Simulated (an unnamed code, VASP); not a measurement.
## One calculation of Zr5N, two programs

INCAR

```
  ALGO = Normal
  EDIFF = 1E-7
  EDIFFG = -0.04
  ENCUT = 600
  GGA = PE
  IBRION = 2
  ISIF = 3
  ISMEAR = 0
  LASPH = T
  LCHARG = F
  LREAL = F
  LWAVE = F
  NELM = 80
  NSW = 90
  PREC = Accurate
  SIGMA = 0.1
```

File KPOINTS:

```
k-points
0
Gamma
  4 4 4
```

File POSCAR:

```
Zr5N
1.0
    2.4880686100     -4.4782409300      0.0000000000
    2.4880686100      4.4782409300      0.0000000000
    0.0000000000      0.0000000000      4.8533255500
Zr N
5 1
Direct
    0.7259193300      0.2740806700      0.2605965500
    0.2740806700      0.7259193300      0.2605965500
    0.2740806700      0.7259193300      0.7394034500
    0.7259193300      0.2740806700      0.7394034500
    0.5000000000      0.5000000000      0.5000000000
    0.0000000000      0.0000000000      0.0000000000
```

Input for the unnamed code:

```yaml
crystal:
  lattice:
    - [2.48806861, -4.47824093, 0.0]
    - [2.48806861, 4.47824093, 0.0]
    - [0.0, 0.0, 4.85332555]
  atoms:
    - { symbol: Zr, position: [0.72591933, 0.27408067, 0.26059655] }
    - { symbol: Zr, position: [0.27408067, 0.72591933, 0.26059655] }
    - { symbol: Zr, position: [0.27408067, 0.72591933, 0.73940345] }
    - { symbol: Zr, position: [0.72591933, 0.27408067, 0.73940345] }
    - { symbol: Zr, position: [0.5, 0.5, 0.5] }
    - { symbol: "N", position: [0.0, 0.0, 0.0] }
basis:
  ecutwfc: 420
kpoints:
  mp_grid: { grid: [4, 4, 4] }
hamiltonian:
  xc: pbe
scf:
  occupations: { method: gaussian, width: 0.1 }
  lower_state_search: "off"
output:
  forces: true
  stress: true
  eigenvalues: true
relax:
  adjacent_minimum: "off"
  f_tol: 0.04
  max_steps: 70
  cell: { stress_tol: 0.4 }
```

Alike in both runs: task relaxation of cell and atoms; functional PBE; k mesh 4 × 4 × 4; occupations gaussian, width 0.1 eV; no spin polarisation.

|  | VASP | unnamed code |
| --- | --- | --- |
| version | VASP 6.6.1 | unnamed code |
| potentials or method | VASP PAW PBE potentials, release 64 (Zr_sv, N) | scalar-relativistic, plane waves, PAW |
| plane-wave cutoff (eV) | 600 | 420 |
| valence electrons in the cell | 65 | 65 |

|  | VASP | unnamed code | unnamed code less VASP |
| --- | --- | --- | --- |
| gap on the k mesh at the Fermi level, each at its own relaxed structure (eV) | none | none | - |
| relaxed volume (Å³/atom) | 22.40 | 22.90 | +0.497 |
| relaxed length of the cell vector where the two differ most in proportion (Å) | 7.015 | 7.274 | +0.2597 |

A gap of «none» marks a metal or a gap that the smearing closes.

The k mesh is coarse, so the values compare programs but aren't converged. Noted on VASP's run: the volume moved by over 15 %.

Run times:

- unnamed code: 134 s of wall time on 1 thread of an Intel Xeon Platinum 8375C (Ice Lake), started by `dft run input.yaml --threads 1 --pin off --max-ram 2560MiB --backend cpu --events-out ev --progress --plain --runs-dir out`.

Each time is that of a single run on a shared host, so it is rough. The unnamed code's time covers its whole relaxation, of 26 steps. The unnamed code was a development build. These times show the scale of the cost.
